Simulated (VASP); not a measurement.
CdTeS4:

```xyz
6
Lattice="0.0000 4.1103 4.1103 4.1103 0.0000 4.1103 4.1103 4.1103 0.0000" Properties=species:S:1:pos:R:3 pbc="T T T"
Cd    6.1655    6.1655    6.1655
Te    0.0000    0.0000    0.0000
S     5.1379    5.1379    3.0828
S     5.1379    3.0828    5.1379
S     3.0828    5.1379    5.1379
S     3.0828    3.0828    3.0828
```

The cell was generated, and may not be a known phase.

- Program: VASP 6.6.1
- Task: relaxation of cell and atoms
- Functional: PBE
- Potentials or basis: VASP PAW PBE potentials, release 64 (Cd, Te, S)
- Cutoff: 600 eV
- k mesh: 4 × 4 × 4
- Occupations: gaussian, width 0.1 eV
- Spin: no spin polarisation

At the start: pressure -6.4 GPa; volume 23.15 Å³/atom.

Q: How do energy, volume and symmetry change on relaxing?

A: Over 19 steps the energy falls by 103.2 meV/atom and the volume is 21.34 Å³/atom (-7.8 %); space group F-43m (No. 216, to 0.1 Å) before and after.

The path:
```csv
step,energy change (eV),largest force (eV/Å),pressure (GPa),volume (Å³)
1,0.0000,0.0584,-6.39,138.89
2,-0.4328,0.1155,-0.62,121.14
3,-0.4354,0.1207,-0.01,119.90
4,-0.4352,0.1220,0.17,119.54
5,-0.4382,0.1309,0.18,119.50
6,-0.4485,0.1542,0.25,119.38
7,-0.4721,0.1799,0.55,119.13
8,-0.5434,0.1945,1.72,118.65
9,-0.2888,1.4220,7.32,117.68
10,-0.5517,0.1226,2.06,118.55
11,-0.5554,0.0172,2.57,118.42
12,-0.5562,0.0106,2.58,118.46
13,-0.5584,0.0115,2.62,118.59
14,-0.5616,0.0583,2.70,118.86
15,-0.5630,0.1697,2.94,119.39
16,-0.5689,0.1630,2.77,119.78
17,-0.5844,0.1438,2.28,120.94
18,-0.6068,0.1045,1.37,123.28
19,-0.6193,0.0342,-0.17,128.06
```

Final structure:
```
Cd Te S
1.0
     0.00000    4.00063    4.00063
     4.00063    0.00000    4.00063
     4.00063    4.00063    0.00000
Cd Te S
1 1 4
Direct
  0.75000 0.75000 0.75000
  0.00000 0.00000 0.00000
  0.39249 0.39249 0.82252
  0.39249 0.82252 0.39249
  0.82252 0.39249 0.39249
  0.39249 0.39249 0.39249
```

Time and hardware: the PBE cell relaxation behind this (6 atoms in its input) took 5 min (wall time) on one MPI rank of Intel Xeon 6975P-C (Granite Rapids). Command: `mpirun -np 1 vasp_std > vasp.out`. The host was shared, so the time is rough.
